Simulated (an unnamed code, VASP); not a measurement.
# La3ScAs4: VASP beside the unnamed code

File POSCAR:

```
La3ScAs4
1.0
    6.0615536798      0.0000000000      0.0000000000
    0.0000000000      6.0615536798      0.0000000000
    0.0000000000      0.0000000000      6.0615536798
Sc As La
1 4 3
Direct
    0.0000000000      0.0000000000      0.0000000000
    0.5000000000      0.5000000000      0.5000000000
    0.0000000000      0.0000000000      0.5000000000
    0.0000000000      0.5000000000      0.0000000000
    0.5000000000      0.0000000000      0.0000000000
    0.5000000000      0.5000000000      0.0000000000
    0.5000000000      0.0000000000      0.5000000000
    0.0000000000      0.5000000000      0.5000000000
```

File INCAR.step1:

```
PREC = Accurate
ENCUT = 520
ISMEAR = -1
SIGMA = 0.02
LREAL = F
LASPH = T
NELM = 60
NBANDS = 42
GGA = PE
ALGO = Normal
EDIFF = 1E-4
LWAVE = T
LCHARG = F
```

Contents of INCAR.step2:

```
PREC = Accurate
ENCUT = 520
EDIFF = 1E-7
ISMEAR = -1
SIGMA = 0.02
LREAL = F
LASPH = T
NELM = 60
ALGO = Normal
ISIF = 2
LWAVE = F
LCHARG = T
METAGGA = R2SCAN
LMIXTAU = T
LELF = T
LVHAR = T
NBANDS = 42
ISTART = 1
```

Contents of KPOINTS:

```
Automatic mesh
0
Gamma
  4 4 4
```

Input for the unnamed code:

```yaml
crystal:
  lattice:
    - [6.0615536798, 0.0, 0.0]
    - [0.0, 6.0615536798, 0.0]
    - [0.0, 0.0, 6.0615536798]
  atoms:
    - { symbol: Sc, position: [0.0, 0.0, 0.0] }
    - { symbol: As, position: [0.5, 0.5, 0.5] }
    - { symbol: La, position: [0.5, 0.5, 0.0] }
    - { symbol: As, position: [0.0, 0.0, 0.5] }
    - { symbol: La, position: [0.5, 0.0, 0.5] }
    - { symbol: As, position: [0.0, 0.5, 0.0] }
    - { symbol: La, position: [0.0, 0.5, 0.5] }
    - { symbol: As, position: [0.5, 0.0, 0.0] }
kpoints:
  mp_grid: { grid: [4, 4, 4] }
hamiltonian:
  xc: r2scan
scf:
  occupations: { method: fermi_dirac, width: 0.02 }
  n_extra_bands: 6
output:
  forces: true
  stress: true
  eigenvalues: true
```

Alike in both runs: task single point; functional r2SCAN; k mesh 4 × 4 × 4; occupations fermi-dirac, width 0.02 eV; no spin polarisation.

```csv
,VASP,unnamed code
version,VASP 6.6.1,unnamed code
potentials or method,"VASP PAW PBE potentials, release 64 (Sc_sv, As, La)","plane waves, PAW"
plane-wave cutoff (eV),520,500
valence electrons in the cell,64,104
```

VASP gave:

```
pressure (GPa) : -0.1
```

Q: What did the unnamed code give for the same quantities?

A: Pressure (GPa): 0.0.

VASP's potentials were made for PBE, not for r2SCAN. VASP's potentials hold 64 valence electrons a cell and the unnamed code's 104, so a difference there can come from the potentials and not from the codes.

Spin-orbit coupling is off throughout.

Run times:

- unnamed code: 13 s of wall time on 2 threads of an Arm Neoverse V1, started by `dft run input.yaml --threads 2 --pin off --max-ram 3686MiB --backend cpu --events-out ev --progress --plain --runs-dir out`.

Each run was timed once on a shared host, so it is rough. A time includes anything else that the run computed. The unnamed code was a development build. These times show the scale of the cost.
